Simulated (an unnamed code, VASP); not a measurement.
Two plane-wave programs on Cu

Contents of INCAR:

```
PREC = Accurate
ENCUT = 520
EDIFF = 1E-7
ISMEAR = 0
SIGMA = 0.15
LREAL = F
LASPH = T
NELM = 60
ALGO = Fast
ISIF = 2
LWAVE = F
LCHARG = F
GGA = PS
NBANDS = 18
```

File KPOINTS:

```
regular mesh
0
Gamma
  20 20 20
```

POSCAR

```
Cu
1.0
    1.3159407852     -4.2944882512      0.0000000000
    1.3159407852      4.2944882512      0.0000000000
    0.0000000000      0.0000000000      2.2774558816
Cu
2
Direct
    0.1338666500      0.8661333500      0.2500000000
    0.8661333500      0.1338666500      0.7500000000
```

Input for the unnamed code:

```yaml
crystal:
  lattice:
    - [1.3159407852, -4.2944882512, 0.0]
    - [1.3159407852, 4.2944882512, 0.0]
    - [0.0, 0.0, 2.2774558816]
  atoms:
    - { symbol: Cu, position: [0.13386665, 0.86613335, 0.25] }
    - { symbol: Cu, position: [0.86613335, 0.13386665, 0.75] }
basis:
  ecutwfc: 420
kpoints:
  mp_grid: { grid: [20, 20, 20] }
hamiltonian:
  xc: pbesol
scf:
  occupations: { method: gaussian, width: 0.15 }
output:
  forces: true
  stress: true
  eigenvalues: true
```

Change from the starting cell: strain +0.080 along x and y, -0.080 along z, atoms carried along.

Alike in both runs: task single point; functional PBEsol; k mesh 20 × 20 × 20; occupations gaussian, width 0.15 eV; no spin polarisation.

|  | VASP | unnamed code |
| --- | --- | --- |
| version | VASP 6.6.1 | unnamed code |
| potentials or method | VASP PAW PBE potentials, release 64 (Cu) | scalar-relativistic, plane waves, PAW |
| plane-wave cutoff (eV) | 520 | 420 |
| valence electrons in the cell | 22 | 38 |

The unnamed code gave:

| Item | Value |
| --- | --- |
| gap on the k mesh at the Fermi level (eV) | none |
| pressure (GPa) | -4.7 |
| traceless stress, the component that is largest in VASP (GPa) | 23.55 |
| rms of the force components (eV/Å) | 0.075 |

Question: What did VASP give for the same quantities?

Answer: gap on the k mesh at the Fermi level (eV): none; pressure (GPa): -4.1; traceless stress, the component that is largest in VASP (GPa): 23.58; rms of the force components (eV/Å): 0.073.

VASP's potentials were made for PBE, not for PBEsol. Atom by atom the forces differ by 0.001 eV/Å (rms over components). A gap of «none» marks a metal or a gap that the smearing closes. The functional is the same, so the differences come from potentials, cutoffs and numerics. VASP's potentials hold 22 valence electrons a cell and the unnamed code's 38, so a difference there can come from the potentials and not from the codes.

Time and hardware:

|  | unnamed code | VASP |
| --- | --- | --- |
| wall time | 33 s | not given |
| run on | 1 thread | 1 core |
| processor | Intel Xeon at 2.7 GHz | Intel Xeon 8259CL |
| launch command | `dft run input.yaml --threads 1 --pin off --max-ram 2560MiB --backend cpu --events-out ev --progress --plain --runs-dir out` | `mpirun -np 1 vasp_std > vasp.out` |

Each time is that of a single run on a shared host, so it is rough. A time includes anything else that the run computed. The unnamed code was a development build.
